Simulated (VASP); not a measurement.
A run of VASP 6.6.1 is set up as follows.

INCAR

```
SYSTEM = Mg62InO64
ALGO     = Normal         ! electronic algorithm
EDIFF    = 1E-6           ! SCF threshold, eV
ENCUT    = 520            ! plane-wave cutoff, eV
GGA      = PE             ! functional
GGA_COMPAT= .False.      
ISIF     = 2              ! what is computed and relaxed
ISMEAR   = -1             ! smearing method
LASPH    = .True.         ! aspherical terms in the spheres
LCHARG   = .False.        ! write CHGCAR
LREAL    = Auto         
LWAVE    = .False.        ! write WAVECAR
NBANDS   = 330            ! bands
NELECT   = 522.0        
NELM     = 120            ! most SCF steps
PREC     = Accurate       ! precision mode
SIGMA    = 0.01           ! smearing width, eV
```

The input KPOINTS:

```
k-points
0
Gamma
  1 1 1
  0 0 0
```

POSCAR

```
Mg62InO64
1.0
    0.0000000000      8.5087624600      8.5087624600
    8.5087624600      0.0000000000      8.5087624600
    8.5087624600      8.5087624600      0.0000000000
Mg O In
62 64 1
Direct
    0.0002502714     -0.0000086382      0.0001329806
   -0.0016902576      0.0013650634      0.2505785077
   -0.0033044758      0.0038049011      0.4999413275
    0.0003301890      0.0001226383      0.7496920416
   -0.0016789163      0.2504231973      0.0015140275
   -0.0025062987      0.2518292772      0.2519868794
[... 119 lines left out ...]
    0.8760316245      0.8745355197      0.8746846601
    0.4177716815      0.5009091534      0.5012332898
```

Potentials or basis: VASP PAW PBE potentials, release 64 (Mg, O, In_d).

Command:

```bash
$ cat potpaw_PBE.64/Mg/POTCAR potpaw_PBE.64/O/POTCAR potpaw_PBE.64/In_d/POTCAR > POTCAR
$ mpirun -np 1 vasp_gam > vasp.out
```

Problem. Predict the largest force.

Solution. 1.519 eV/Å.

Caveat: the k points lie up to 0.64 Å⁻¹ apart; the cell carries a net charge on a neutralising background, which shifts energy and pressure.

Cost: the PBE single point behind this (127 atoms in its input) took 40 min (wall time) on one MPI rank of AMD EPYC 7R13. The host was shared with other jobs.
